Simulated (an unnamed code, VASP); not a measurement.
# MgC2: VASP beside the unnamed code

```
Mg C
1.0
     5.51954    0.00000    0.00000
    -2.75977    4.78007    0.00000
     0.00000    0.00000    5.27247
Mg C
1 2
Direct
  0.00000 0.00000 0.50000
  0.00000 0.00000 0.11758
  0.00000 0.00000 0.88242
```

Alike in both runs: functional PBE; k mesh 6 × 6 × 4; occupations gaussian, width 0.1 eV; no spin polarisation.

The unnamed code relaxed the structure, and its values are those at the end. VASP's run is a single point on that final structure, the one shown.

|  | VASP | unnamed code |
| --- | --- | --- |
| version | VASP 6.6.1 | unnamed code |
| potentials or method | VASP PAW PBE potentials, release 64 (Mg_sv, C) | scalar-relativistic, plane waves, PAW |
| plane-wave cutoff (eV) | 840 | 420 |
| valence electrons in the cell | 18 | 18 |

|  | VASP | unnamed code | unnamed code less VASP |
| --- | --- | --- | --- |
| gap on the k mesh at the Fermi level (eV) | 3.49 | 3.48 | -0.007 |
| least direct gap on the mesh (eV) | 3.52 | 3.52 | -0.007 |
| pressure (GPa) | 0.1 | 0.2 | +0.02 |
| rms of the force components (eV/Å) | 0.031 | 0.006 | -0.0248 |

The functional is the same, so the differences come from potentials, cutoffs and numerics.

How long it took:

|  | VASP | unnamed code |
| --- | --- | --- |
| wall time | not given | 39 s |
| run on | 1 core | 1 thread |
| processor | Intel Xeon 6975P-C (Granite Rapids) | Arm Neoverse V1 |
| launch command | `mpirun -np 1 vasp_std > vasp.out` | `dft run input.yaml --threads 1 --pin off --max-ram 2048MiB --backend cpu --events-out ev --progress --plain --runs-dir out` |

Each run was timed once on a host shared with other jobs, which can slow it. The unnamed code's time covers its whole relaxation, of 27 steps. The unnamed code was a development build. These times show the scale of the cost.
